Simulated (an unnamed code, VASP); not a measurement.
Zn4Se3S in VASP and in the unnamed code

```
Zn Se S
1.0
     4.01838   -0.00005   -0.00004
    -0.00005    4.01766   -0.00042
     0.00044    0.00037   11.25004
Zn Se S
4 3 1
Cartesian
  2.0103 0.0013 9.9543
  0.0005 2.0095 1.2955
  2.0089 0.0006 4.1805
  -0.0003 2.0071 7.0698
  2.0096 2.0092 2.7380
  -0.0003 -0.0014 5.6249
  2.0091 2.0096 8.5114
  0.0005 0.0006 -0.0002
```

Change from the starting cell: cell x1, atoms moved at random (sigma 0.05 Å) and cell strained at random (1.5 %), then relaxed without symmetry.

Alike in both runs: functional PBE; k mesh 4 × 4 × 2; occupations gaussian, width 0.1 eV; no spin polarisation.

The unnamed code relaxed the structure, and its values are those at the end. VASP's run is a single point on that final structure, the one shown.

```csv
,VASP,unnamed code
version,VASP 6.6.1,unnamed code
potentials or method,"VASP PAW PBE potentials, release 64 (Zn, Se, S)","scalar-relativistic, plane waves, PAW"
plane-wave cutoff (eV),520,420
valence electrons in the cell,72,102
```

```tsv
	VASP	unnamed code	unnamed code less VASP
gap on the k mesh at the Fermi level (eV)	1.30	1.30	-0.001
least direct gap on the mesh (eV)	1.30	1.30	-0.001
pressure (GPa)	0.2	0.0	-0.20
rms of the force components (eV/Å)	0.003	0.001	-0.0018
```

With one functional, cell and mesh, what is left measures potentials, basis and numerics. VASP's potentials hold 72 valence electrons a cell and the unnamed code's 102, so a difference there can come from the potentials and not from the codes.

Cost of the runs:

- unnamed code: 14 s of wall time on 4 threads of an Intel Xeon 6975P-C (Granite Rapids), started by `dft run input.yaml --threads 4 --pin off --max-ram 8192MiB --backend cpu --events-out ev --progress --plain --runs-dir out`.

Each time is that of a single run on a host shared with other jobs, which can slow it. The unnamed code's time covers its whole relaxation, of 5 steps. The unnamed code was a development build.
